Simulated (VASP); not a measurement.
# Be2S in VASP: single point with PBE

Aim: the single point of Be2S with PBE.

Program: VASP 6.6.1. These are calculated values, not measurements. Logs are shortened: lines on timing, memory, paths and dates and some standing lists are left out, and cuts for length are marked.

### Step 1. The cell of the first run

The typed cell holds 6 atoms: a = 4.535 Å, b = 4.535 Å, c = 5.396 Å, α = 90.00°, β = 90.00°, γ = 90.00°.

The cell was generated, and may not be a known phase.

### Step 2. Single point, PBE

INCAR

```
SYSTEM = Be2S
PREC = Accurate
ENCUT = 600
EDIFF = 1E-6
ISMEAR = 0
SIGMA = 0.2
LREAL = .False.
LASPH = .True.
NELM = 120
ALGO = Normal
ISIF = 2
LWAVE = .False.
LCHARG = .False.
GGA = PE
NBANDS = 19
GGA_COMPAT = .False.
```

KPOINTS

```
Automatic mesh
0
Gamma
  5 5 3
  0 0 0
```

POSCAR

```
Be2S
1.0
    4.5347699246      0.0000000000      0.0000000000
    0.0000000000      4.5347699246      0.0000000000
    0.0000000000      0.0000000000      5.3958086280
Be S
4 2
Direct
    0.6897802074      0.1897721244      0.7143502510
    0.3102197926      0.8102278756      0.7143502510
    0.8102278756      0.6897802074      0.7143502510
    0.1897721244      0.3102197926      0.7143502510
    0.0000000000      0.0000000000     -0.0554953766
    0.5000000000      0.5000000000     -0.0555578073
```

Potentials or basis: VASP PAW PBE potentials, release 64 (Be, S).

Launch:

```sh
cat potpaw_PBE.64/Be/POTCAR potpaw_PBE.64/S/POTCAR > POTCAR
mpirun -np 1 vasp_std > vasp.out
```

OUTCAR:

```text
SYSTEM = Be2S
   PREC = Accurate
   ENCUT = 600
   EDIFF = 1E-6
   ISMEAR = 0
   LREAL = .False.
   LASPH = .True.
   NELM = 120
   ISIF = 2
   GGA = PE

 ion  position               nearest neighbor table
   1  0.690  0.190  0.714-   6 2.06   5 2.06   3 2.33   4 2.33   3 2.33   4 2.33
   2  0.310  0.810  0.714-   6 2.06   5 2.06   3 2.33   4 2.33   3 2.33   4 2.33
   3  0.810  0.690  0.714-   6 2.06   5 2.06   1 2.33   2 2.33   1 2.33   2 2.33
   4  0.190  0.310  0.714-   6 2.06   5 2.06   1 2.33   2 2.33   1 2.33   2 2.33
   5  0.000  0.000  0.945-   1 2.06   2 2.06   3 2.06   4 2.06
   6  0.500  0.500  0.944-   1 2.06   2 2.06   3 2.06   4 2.06

  LATTYP: Found a simple tetragonal cell.
 ALAT       =     4.5347699246
 C/A-ratio  =     1.1898748377

  Lattice vectors:

 A1 = (   4.5347699246,   0.0000000000,   0.0000000000)
 A2 = (   0.0000000000,   4.5347699246,   0.0000000000)
 A3 = (   0.0000000000,   0.0000000000,   5.3958086280)

Analysis of symmetry for initial positions (statically):
=====================================================================
 Subroutine PRICEL returns:
 Original cell was already a primitive cell.

 Routine SETGRP: Setting up the symmetry group for a
 simple tetragonal supercell.

 Subroutine GETGRP returns: Found  4 space group operations
 (whereof  4 operations were pure point group operations)
 out of a pool of 16 trial point group operations.

The static configuration has the point symmetry     .

Analysis of symmetry for dynamics (positions and initial velocities):
=====================================================================
 Subroutine PRICEL returns:
 Original cell was already a primitive cell.

 Routine SETGRP: Setting up the symmetry group for a
 simple tetragonal supercell.

 Subroutine GETGRP returns: Found  4 space group operations
 (whereof  4 operations were pure point group operations)
 out of a pool of 16 trial point group operations.

The dynamic configuration has the point symmetry     .

 Subroutine INISYM returns: Found  4 space group operations
 (whereof  4 operations are pure point group operations),
 and found     1 'primitive' translations

----------------------------------------------------------------------------------------

                                     Primitive cell

  volume of cell :     110.9602

  direct lattice vectors                    reciprocal lattice vectors
     4.534769925  0.000000000  0.000000000     0.220518354  0.000000000  0.000000000
     0.000000000  4.534769925  0.000000000     0.000000000  0.220518354  0.000000000
     0.000000000  0.000000000  5.395808628     0.000000000  0.000000000  0.185329034

  length of vectors
     4.534769925  4.534769925  5.395808628     0.220518354  0.220518354  0.185329034

  position of ions in fractional coordinates (direct lattice)
     0.689780207  0.189772124  0.714350251
     0.310219793  0.810227876  0.714350251
     0.810227876  0.689780207  0.714350251
     0.189772124  0.310219793  0.714350251
     0.000000000  0.000000000  0.944504623
     0.500000000  0.500000000  0.944442193

  ion indices of the primitive-cell ions
   primitive index   ion index
                 1           1
                 2           2
                 3           3
                 4           4
                 5           5
                 6           6

----------------------------------------------------------------------------------------

 KPOINTS: Automatic mesh

Automatic generation of k-mesh.
 Grid dimensions read from file:
 generate k-points for:    5    5    3

 Generating k-lattice:

  Cartesian coordinates                     Fractional coordinates (reciprocal lattice)
     0.044103671  0.000000000  0.000000000     0.200000000  0.000000000  0.000000000
     0.000000000  0.044103671  0.000000000     0.000000000  0.200000000  0.000000000
     0.000000000  0.000000000  0.061776345     0.000000000  0.000000000  0.333333333

  Length of vectors
     0.044103671  0.044103671  0.061776345

  Shift w.r.t. Gamma in fractional coordinates (k-lattice)
     0.000000000  0.000000000  0.000000000

 Subroutine IBZKPT returns following result:
 ===========================================

 Found     14 irreducible k-points:

 Following reciprocal coordinates:
            Coordinates               Weight
  0.000000  0.000000  0.000000      1.000000
  0.200000  0.000000  0.000000      4.000000
  0.400000  0.000000  0.000000      4.000000
  0.200000  0.200000  0.000000      4.000000
  0.400000  0.200000  0.000000      4.000000
 -0.400000  0.200000  0.000000      4.000000
  0.400000  0.400000  0.000000      4.000000
  0.000000  0.000000  0.333333      2.000000
  0.200000  0.000000  0.333333      8.000000
  0.400000  0.000000  0.333333      8.000000
  0.200000  0.200000  0.333333      8.000000
  0.400000  0.200000  0.333333      8.000000
 -0.400000  0.200000 -0.333333      8.000000
  0.400000  0.400000  0.333333      8.000000
   k-points           NKPTS =     14   k-points in BZ     NKDIM =     14   number of bands    NBANDS=     19
   number of dos      NEDOS =    301   number of ions     NIONS =      6
   total plane-waves  NPLWV =  62208
   dimension x,y,z NGX =    36 NGY =   36 NGZ =   48
   dimension x,y,z NGXF=    72 NGYF=   72 NGZF=   96
   ions per type =               4   2
   NGX,Y,Z   is equivalent  to a cutoff of  13.20, 13.20, 14.79 a.u.
   NGXF,Y,Z  is equivalent  to a cutoff of  26.40, 26.40, 29.58 a.u.
 SYSTEM =  Be2S
   PREC   = accura    normal or accurate (medium, high low for compatibility)
   ISTART =      0    job   : 0-new  1-cont  2-samecut
   ICHARG =      2    charge: 1-file 2-atom 10-const
   ISPIN  =      1    spin polarized calculation?
   LNONCOLLINEAR =      F non collinear calculations
   LSORBIT =      F    spin-orbit coupling
   LASPH  =      T    aspherical Exc in radial PAW
   ENCUT  =  600.0 eV  44.10 Ry    6.64 a.u.   9.06  9.06 10.78*2*pi/ulx,y,z
   NELM   =    120;   NELMIN=  2; NELMDL= -5     # of ELM steps
   EDIFF  = 0.1E-05   stopping-criterion for ELM
   LREAL  =      F    real-space projection
   EDIFFG = 0.1E-04   stopping-criterion for IOM
   NSW    =      0    number of steps for IOM
   IBRION =     -1    ionic relax: 0-MD 1-quasi-New 2-CG
   NFREE  =      0    steps in history (QN), initial steepest desc. (CG)
   ISIF   =      2    stress and relaxation
   ISYM   =      2    0-nonsym 1-usesym 2-fastsym
   POTIM  = 0.5000    time-step for ionic-motion
   TEBEG  =    0.0;   TEEND  =   0.0 temperature during run
   PSTRESS=    0.0 pullay stress
   NELECT =      20.0000    total number of electrons
   NUPDOWN=      -1.0000    fix difference up-down
   EMIN   =  10.00;   EMAX   =-10.00  energy-range for DOS
   EFERMI =   0.00;   METHOD = LEGACY
   ISMEAR =     0;   SIGMA  =   0.20  broadening in eV -4-tet -1-fermi 0-gaus
   EFERMI_NEDOS =   21; number of points for ismear=-14 and -15
   IALGO  =     38    algorithm
   IMIX   =      4    mixing-type and parameters
     AMIX     =   0.40;   BMIX     =  1.00
     AMIX_MAG =   1.60;   BMIX_MAG =  1.00
  volume/ion in A,a.u.               =      18.49       124.80
  Fermi-wavevector in a.u.,A,eV,Ry     =   0.924760  1.747543 11.635450  0.855181
  Thomas-Fermi vector in A             =   2.050541
   LORBIT       =      0    0 simple, 1 ext, 2 COOP (PROOUT), +10 PAW based schemes
   GGA     = PE    functional components
   LHFCALC =     F    Hartree Fock is set to
   AEXX    =    0.0000 exact exchange contribution
   IVDW    =     0    specifies the selected vdW correction
   LEPSILON=     F    determine dielectric tensor
   LRPA    =     F    only Hartree local field effects (RPA)
 non-spin polarized calculation
 Gauss-broadening in eV      SIGMA  =   0.20
  energy-cutoff  :      600.00
  volume of cell :      110.96
 maximum number of plane-waves:      3717
   NGX = 19   NGY = 19   NGZ = 21

 number of electron      19.9999999 magnetization

 Free energy of the ion-electron system (eV)
  ---------------------------------------------------
  ext. energy  EPLUGINS =         0.00000000
  ---------------------------------------------------
  free energy    TOTEN  =       -23.44685802 eV

  energy without entropy =      -23.44685802  energy(sigma->0) =      -23.44685802

 E-fermi :   2.4353     XC(G=0):  -7.9238

 val. band max:        1.5755272384   @ k =   0.4000   0.0000   0.3333
 cond. band min:       3.2722013916   @ k =   0.4000   0.4000   0.0000
 fundamental gap:      1.6966741533
 Fermi energy:         2.4353057916

 k-point     1 :       0.0000    0.0000    0.0000
  band No.  band energies     occupation
      1     -12.5869      2.00000
      2     -10.7532      2.00000
      3      -3.6585      2.00000
      4      -3.6585      2.00000
      5      -3.3900      2.00000
      6      -1.6340      2.00000
[... 11 lines left out ...]
     18       8.4085      0.00000
     19       9.4272      0.00000

 k-point     2 :       0.2000    0.0000    0.0000
  band No.  band energies     occupation
      1     -12.4380      2.00000
      2     -10.9584      2.00000
      3      -3.6516      2.00000
      4      -3.4774      2.00000
      5      -3.2515      2.00000
      6      -1.8235      2.00000
[... 11 lines left out ...]
     18       8.7841      0.00000
     19       9.2057      0.00000

 k-point     3 :       0.4000    0.0000    0.0000
  band No.  band energies     occupation
      1     -12.0252      2.00000
      2     -11.4628      2.00000
      3      -3.3590      2.00000
      4      -2.9996      2.00000
      5      -2.9304      2.00000
      6      -2.3204      2.00000
[... 214 lines left out ...]
      1     -11.9298      2.00000
      2     -11.4650      2.00000
      3      -4.3630      2.00000
      4      -3.7864      2.00000
      5      -2.9302      2.00000
      6      -2.4396      2.00000
[... 11 lines left out ...]
     18       9.1459      0.00000
     19       9.5473      0.00000

 k-point    14 :       0.4000    0.4000    0.3333
  band No.  band energies     occupation
      1     -11.7280      2.00000
      2     -11.5432      2.00000
      3      -4.9390      2.00000
      4      -4.7127      2.00000
      5      -2.6714      2.00000
      6      -2.4530      2.00000
[... 11 lines left out ...]
     18       8.7813      0.00000
     19       9.3726      0.00000

------------------------ aborting loop because EDIFF is reached ----------------------------------------

  FORCE on cell =-STRESS in cart. coord.  units (eV):
  Direction    XX          YY          ZZ          XY          YZ          ZX
  --------------------------------------------------------------------------------------
  -------------------------------------------------------------------------------------
  Total        0.2511344      0.2511344      0.0484208     -0.0000000      0.0000000      0.0000000
  in kB        3.6261834      3.6261834      0.6991589     -0.0000001      0.0000000      0.0000000
  external PRESSURE =       2.6505086 kB  Pullay stress =       0.0000000 kB

 VOLUME and BASIS-vectors are now :
 -----------------------------------------------------------------------------
  energy-cutoff  :      600.00
  volume of cell :      110.96
      direct lattice vectors                 reciprocal lattice vectors
     4.534769925  0.000000000  0.000000000     0.220518354  0.000000000  0.000000000
     0.000000000  4.534769925  0.000000000     0.000000000  0.220518354  0.000000000
     0.000000000  0.000000000  5.395808628     0.000000000  0.000000000  0.185329034

 POSITION                                       TOTAL-FORCE (eV/Angst)
 -----------------------------------------------------------------------------------
      3.12799      0.86057      3.85450         0.003322      0.002564      0.001346
      1.40678      3.67420      3.85450        -0.003322     -0.002564      0.001346
      3.67420      3.12799      3.85450        -0.002564      0.003322      0.001346
      0.86057      1.40678      3.85450         0.002564     -0.003322      0.001346
      0.00000      0.00000      5.09637         0.000000     -0.000000     -0.004045
      2.26738      2.26738      5.09603         0.000000      0.000000     -0.001338
 -----------------------------------------------------------------------------------
    total drift:                               -0.000000      0.000000     -0.000160

  FREE ENERGIE OF THE ION-ELECTRON SYSTEM (eV)
  ---------------------------------------------------
  free  energy   TOTEN  =       -23.4468580235 eV

  energy  without entropy=      -23.4468580233  energy(sigma->0) =      -23.44685802
```

It took 36 s on 1 thread of Intel Xeon 8481C, shared host; peak memory 0.24 GiB.

What came out:

```
Free energy            : -23.4469 eV
Pressure               : 0.3 GPa
Largest force          : 0.004 eV/Å
Band gap on the k mesh : 1.70 eV (least direct gap 2.01 eV)
```

Forces in eV/Å, atoms in the order of the input:
```
Be   0.003  0.003  0.001
Be  -0.003 -0.003  0.001
Be  -0.003  0.003  0.001
Be   0.003 -0.003  0.001
S    0.000  0.000 -0.004
S    0.000  0.000 -0.001
```

Stress tensor (GPa, compression positive):
```
0.36 0.00 0.00
0.00 0.36 0.00
0.00 0.00 0.07
```

Levels at points of the mesh, in eV from the valence-band top:
```
           k point  band 6  band 7  band 8  band 9  band 10  band 11  band 12  band 13  band 14  band 15
(0.00, 0.00, 0.00)   -3.21   -2.12   -2.12   -1.97    -1.36     3.11     3.11     3.29     4.14     5.20
```
